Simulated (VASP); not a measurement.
# TlBr3 (Pm-3n) in VASP: a series of runs

The runs below take TlBr3 through single point, relaxation of cell and atoms, with PBE.

Everything below comes from runs of VASP 6.6.1. Logs are shortened: lines on timing, memory, paths and dates and some standing lists are left out, and cuts for length are marked.

### 1 The cell of the first run

The structure is cubic, space group Pm-3n (No. 223). The conventional cell has a = 6.159 Å, b = 6.159 Å, c = 6.159 Å, α = 90.00°, β = 90.00°, γ = 90.00°. Within 4.5 Å of Tl (site symmetry m-3) lie 12 Br at 3.44 Å. Br (site symmetry -4m2) has 10 Br at 3.08 to 3.77 Å and 4 Tl at 3.44 Å within 4.1 Å.

### 2 Single point, PBE

Input file INCAR:

```
SYSTEM = TlBr3
  PREC = Accurate
  ENCUT = 500
  EDIFF = 1E-6
  ISMEAR = 0
  SIGMA = 0.1
  LREAL = .False.
  LASPH = .True.
  NELM = 120
  ALGO = Normal
  ISIF = 2
  LWAVE = .False.
  LCHARG = .False.
  GGA = PE
  NBANDS = 44
  GGA_COMPAT = .False.
```

Input file KPOINTS:

```
Automatic mesh
0
Gamma
  6 6 6
  0 0 0
```

Input file POSCAR:

```
TlBr3
1.0
    6.1585801898      0.0000000000      0.0000000000
    0.0000000000      6.1585801898      0.0000000000
    0.0000000000      0.0000000000      6.1585801898
Tl Br
2 6
Direct
    0.0000000000      0.0000000000      0.0000000000
    0.5000000000      0.5000000000      0.5000000000
    0.0000000000      0.5000000000      0.2500000000
    0.0000000000      0.5000000000      0.7500000000
    0.2500000000      0.0000000000      0.5000000000
    0.7500000000      0.0000000000      0.5000000000
    0.5000000000      0.7500000000      0.0000000000
    0.5000000000      0.2500000000      0.0000000000
```

Potentials or basis: VASP PAW PBE potentials, release 64 (Tl_d, Br).

Command:

```
$ cat potpaw_PBE.64/Tl_d/POTCAR potpaw_PBE.64/Br/POTCAR > POTCAR
$ mpirun -np 1 vasp_std > vasp.out
```

OUTCAR:

```text
SYSTEM = TlBr3
   PREC = Accurate
   ENCUT = 500
   EDIFF = 1E-6
   ISMEAR = 0
   LREAL = .False.
   LASPH = .True.
   NELM = 120
   ISIF = 2
   GGA = PE

 ion  position               nearest neighbor table
   1  0.000  0.000  0.000-   3 3.44   4 3.44   5 3.44   6 3.44   7 3.44   8 3.44   5 3.44   6 3.44
                             3 3.44   4 3.44   7 3.44   8 3.44
   2  0.500  0.500  0.500-   3 3.44   4 3.44   5 3.44   6 3.44   7 3.44   8 3.44   7 3.44   8 3.44
                             5 3.44   6 3.44   3 3.44   4 3.44
   3  0.000  0.500  0.250-   1 3.44   2 3.44   1 3.44   2 3.44
   4  0.000  0.500  0.750-   1 3.44   2 3.44   1 3.44   2 3.44
   5  0.250  0.000  0.500-   1 3.44   2 3.44   1 3.44   2 3.44
   6  0.750  0.000  0.500-   1 3.44   2 3.44   1 3.44   2 3.44
   7  0.500  0.750  0.000-   1 3.44   2 3.44   2 3.44   1 3.44
   8  0.500  0.250  0.000-   1 3.44   2 3.44   2 3.44   1 3.44

  LATTYP: Found a simple cubic cell.
 ALAT       =     6.1585801898

  Lattice vectors:

 A1 = (   6.1585801898,   0.0000000000,   0.0000000000)
 A2 = (   0.0000000000,   6.1585801898,   0.0000000000)
 A3 = (   0.0000000000,   0.0000000000,   6.1585801898)

Analysis of symmetry for initial positions (statically):
=====================================================================
 Subroutine PRICEL returns:
 Original cell was already a primitive cell.

 Routine SETGRP: Setting up the symmetry group for a
 simple cubic supercell.

 Subroutine GETGRP returns: Found 48 space group operations
 (whereof 24 operations were pure point group operations)
 out of a pool of 48 trial point group operations.

The static configuration has the point symmetry T_h .
 The point group associated with its full space group is O_h .

Analysis of symmetry for dynamics (positions and initial velocities):
=====================================================================
 Subroutine PRICEL returns:
 Original cell was already a primitive cell.

 Routine SETGRP: Setting up the symmetry group for a
 simple cubic supercell.

 Subroutine GETGRP returns: Found 48 space group operations
 (whereof 24 operations were pure point group operations)
 out of a pool of 48 trial point group operations.

The dynamic configuration has the point symmetry T_h .
 The point group associated with its full space group is O_h .

 Subroutine INISYM returns: Found 48 space group operations
 (whereof 24 operations are pure point group operations),
 and found     1 'primitive' translations

----------------------------------------------------------------------------------------

                                     Primitive cell

  volume of cell :     233.5833

  direct lattice vectors                    reciprocal lattice vectors
     6.158580190  0.000000000  0.000000000     0.162375088  0.000000000  0.000000000
     0.000000000  6.158580190  0.000000000     0.000000000  0.162375088  0.000000000
     0.000000000  0.000000000  6.158580190     0.000000000  0.000000000  0.162375088

  length of vectors
     6.158580190  6.158580190  6.158580190     0.162375088  0.162375088  0.162375088

  position of ions in fractional coordinates (direct lattice)
     0.000000000  0.000000000  0.000000000
     0.500000000  0.500000000  0.500000000
     0.000000000  0.500000000  0.250000000
     0.000000000  0.500000000  0.750000000
     0.250000000  0.000000000  0.500000000
     0.750000000  0.000000000  0.500000000
     0.500000000  0.750000000  0.000000000
     0.500000000  0.250000000  0.000000000

  ion indices of the primitive-cell ions
   primitive index   ion index
                 1           1
                 2           2
                 3           3
                 4           4
                 5           5
                 6           6
                 7           7
                 8           8

----------------------------------------------------------------------------------------

 KPOINTS: Automatic mesh

Automatic generation of k-mesh.
 Grid dimensions read from file:
 generate k-points for:    6    6    6

 Generating k-lattice:

  Cartesian coordinates                     Fractional coordinates (reciprocal lattice)
     0.027062515  0.000000000  0.000000000     0.166666667  0.000000000  0.000000000
     0.000000000  0.027062515  0.000000000     0.000000000  0.166666667  0.000000000
     0.000000000  0.000000000  0.027062515     0.000000000  0.000000000  0.166666667

  Length of vectors
     0.027062515  0.027062515  0.027062515

  Shift w.r.t. Gamma in fractional coordinates (k-lattice)
     0.000000000  0.000000000  0.000000000

 Subroutine IBZKPT returns following result:
 ===========================================

 Found     20 irreducible k-points:

 Following reciprocal coordinates:
            Coordinates               Weight
  0.000000  0.000000  0.000000      1.000000
  0.166667  0.000000  0.000000      6.000000
  0.333333  0.000000  0.000000      6.000000
  0.500000  0.000000  0.000000      3.000000
  0.166667  0.166667  0.000000     12.000000
  0.333333  0.166667  0.000000     24.000000
[... 12 lines left out ...]
  0.500000  0.500000  0.333333      6.000000
  0.500000  0.500000  0.500000      1.000000
   k-points           NKPTS =     20   k-points in BZ     NKDIM =     20   number of bands    NBANDS=     44
   number of dos      NEDOS =    301   number of ions     NIONS =      8
   total plane-waves  NPLWV = 110592
   dimension x,y,z NGX =    48 NGY =   48 NGZ =   48
   dimension x,y,z NGXF=    96 NGYF=   96 NGZF=   96
   ions per type =               2   6
   NGX,Y,Z   is equivalent  to a cutoff of  12.96, 12.96, 12.96 a.u.
   NGXF,Y,Z  is equivalent  to a cutoff of  25.91, 25.91, 25.91 a.u.
 SYSTEM =  TlBr3
   PREC   = accura    normal or accurate (medium, high low for compatibility)
   ISTART =      0    job   : 0-new  1-cont  2-samecut
   ICHARG =      2    charge: 1-file 2-atom 10-const
   ISPIN  =      1    spin polarized calculation?
   LNONCOLLINEAR =      F non collinear calculations
   LSORBIT =      F    spin-orbit coupling
   LASPH  =      T    aspherical Exc in radial PAW
   ENCUT  =  500.0 eV  36.75 Ry    6.06 a.u.  11.23 11.23 11.23*2*pi/ulx,y,z
   NELM   =    120;   NELMIN=  2; NELMDL= -5     # of ELM steps
   EDIFF  = 0.1E-05   stopping-criterion for ELM
   LREAL  =      F    real-space projection
   EDIFFG = 0.1E-04   stopping-criterion for IOM
   NSW    =      0    number of steps for IOM
   IBRION =     -1    ionic relax: 0-MD 1-quasi-New 2-CG
   NFREE  =      0    steps in history (QN), initial steepest desc. (CG)
   ISIF   =      2    stress and relaxation
   ISYM   =      2    0-nonsym 1-usesym 2-fastsym
   POTIM  = 0.5000    time-step for ionic-motion
   TEBEG  =    0.0;   TEEND  =   0.0 temperature during run
   PSTRESS=    0.0 pullay stress
   NELECT =      68.0000    total number of electrons
   NUPDOWN=      -1.0000    fix difference up-down
   EMIN   =  10.00;   EMAX   =-10.00  energy-range for DOS
   EFERMI =   0.00;   METHOD = LEGACY
   ISMEAR =     0;   SIGMA  =   0.10  broadening in eV -4-tet -1-fermi 0-gaus
   EFERMI_NEDOS =   21; number of points for ismear=-14 and -15
   IALGO  =     38    algorithm
   IMIX   =      4    mixing-type and parameters
     AMIX     =   0.40;   BMIX     =  1.00
     AMIX_MAG =   1.60;   BMIX_MAG =  1.00
  volume/ion in A,a.u.               =      29.20       197.04
  Fermi-wavevector in a.u.,A,eV,Ry     =   1.085002  2.050356 16.017177  1.177229
  Thomas-Fermi vector in A             =   2.221105
   LORBIT       =      0    0 simple, 1 ext, 2 COOP (PROOUT), +10 PAW based schemes
   GGA     = PE    functional components
   LHFCALC =     F    Hartree Fock is set to
   AEXX    =    0.0000 exact exchange contribution
   IVDW    =     0    specifies the selected vdW correction
   LEPSILON=     F    determine dielectric tensor
   LRPA    =     F    only Hartree local field effects (RPA)
 non-spin polarized calculation
 Gauss-broadening in eV      SIGMA  =   0.10
  energy-cutoff  :      500.00
  volume of cell :      233.58
 maximum number of plane-waves:      6031
 NGX is ok and might be reduce to    48
   NGX = 23   NGY = 23   NGZ = 23

 number of electron      68.0000009 magnetization

 Free energy of the ion-electron system (eV)
  ---------------------------------------------------
  ext. energy  EPLUGINS =         0.00000000
  ---------------------------------------------------
  free energy    TOTEN  =       -16.19541784 eV

  energy without entropy =      -16.14133113  energy(sigma->0) =      -16.16837448

 E-fermi :   1.3814     XC(G=0):  -9.0706

 val. band max:        1.3728204526   @ k =   0.3333   0.3333   0.3333
 cond. band min:       1.4151812998   @ k =   0.3333   0.3333   0.1667
 fundamental gap:      0.0423608472
 Fermi energy:         1.3814329581

 k-point     1 :       0.0000    0.0000    0.0000
  band No.  band energies     occupation
      1     -12.8364      2.00000
      2     -12.2711      2.00000
      3     -12.2711      2.00000
      4     -11.4863      2.00000
      5     -11.4863      2.00000
      6     -11.4863      2.00000
[... 36 lines left out ...]
     43      10.1955      0.00000
     44      10.9203      0.00000

 k-point     2 :       0.1667    0.0000    0.0000
  band No.  band energies     occupation
      1     -12.7947      2.00000
      2     -12.3033      2.00000
      3     -12.2320      2.00000
      4     -11.5571      2.00000
      5     -11.4877      2.00000
      6     -11.4877      2.00000
[... 36 lines left out ...]
     43      10.3589      0.00000
     44      10.4162      0.00000

 k-point     3 :       0.3333    0.0000    0.0000
  band No.  band energies     occupation
      1     -12.6821      2.00000
      2     -12.3962      2.00000
      3     -12.1181      2.00000
      4     -11.7339      2.00000
      5     -11.4904      2.00000
      6     -11.4904      2.00000
[... 788 lines left out ...]
     43      10.4011      0.00000
     44      10.6608      0.00000

 k-point    20 :       0.5000    0.5000    0.5000
  band No.  band energies     occupation
      1     -12.0185      2.00000
      2     -12.0185      2.00000
      3     -12.0185      2.00000
      4     -12.0185      2.00000
      5     -12.0185      2.00000
      6     -12.0185      2.00000
[... 36 lines left out ...]
     43      11.0011      0.00000
     44      11.0011      0.00000

------------------------ aborting loop because EDIFF is reached ----------------------------------------

  FORCE on cell =-STRESS in cart. coord.  units (eV):
  Direction    XX          YY          ZZ          XY          YZ          ZX
  --------------------------------------------------------------------------------------
  -------------------------------------------------------------------------------------
  Total       -0.0160489     -0.0160489     -0.0160489     -0.0000000      0.0000000     -0.0000000
  in kB       -0.1100812     -0.1100812     -0.1100812     -0.0000000      0.0000000     -0.0000000
  external PRESSURE =      -0.1100812 kB  Pullay stress =       0.0000000 kB

 VOLUME and BASIS-vectors are now :
 -----------------------------------------------------------------------------
  energy-cutoff  :      500.00
  volume of cell :      233.58
      direct lattice vectors                 reciprocal lattice vectors
     6.158580190  0.000000000  0.000000000     0.162375088  0.000000000  0.000000000
     0.000000000  6.158580190  0.000000000     0.000000000  0.162375088  0.000000000
     0.000000000  0.000000000  6.158580190     0.000000000  0.000000000  0.162375088

 POSITION                                       TOTAL-FORCE (eV/Angst)
 -----------------------------------------------------------------------------------
      0.00000      0.00000      0.00000         0.000000     -0.000000      0.000000
      3.07929      3.07929      3.07929         0.000000     -0.000000      0.000000
      0.00000      3.07929      1.53965         0.000000      0.000000      0.000000
      0.00000      3.07929      4.61894         0.000000     -0.000000     -0.000000
      1.53965      0.00000      3.07929         0.000000     -0.000000     -0.000000
      4.61894      0.00000      3.07929        -0.000000      0.000000     -0.000000
      3.07929      4.61894      0.00000         0.000000     -0.000000     -0.000000
      3.07929      1.53965      0.00000        -0.000000      0.000000      0.000000
 -----------------------------------------------------------------------------------
    total drift:                                0.000000     -0.000000      0.000000

  FREE ENERGIE OF THE ION-ELECTRON SYSTEM (eV)
  ---------------------------------------------------
  free  energy   TOTEN  =       -16.1954178352 eV

  energy  without entropy=      -16.1413311341  energy(sigma->0) =      -16.16837448
```

Run time: 3.9 min. Hardware: 1 thread of Intel Xeon Platinum 8488C (Sapphire Rapids), shared host; peak memory 0.42 GiB.

What came out:

| Property | Result |
| --- | --- |
| Free energy | -16.1954 eV |
| Pressure | 0.0 GPa |
| Band gap on the k mesh | zero (band 34 reaches 2.65 eV, above the bottom of band 35 at 1.29 eV) |

Caveat: spin-orbit coupling is left out, which moves the levels of the heavy elements.

(Part 1 of 2 ends here.)
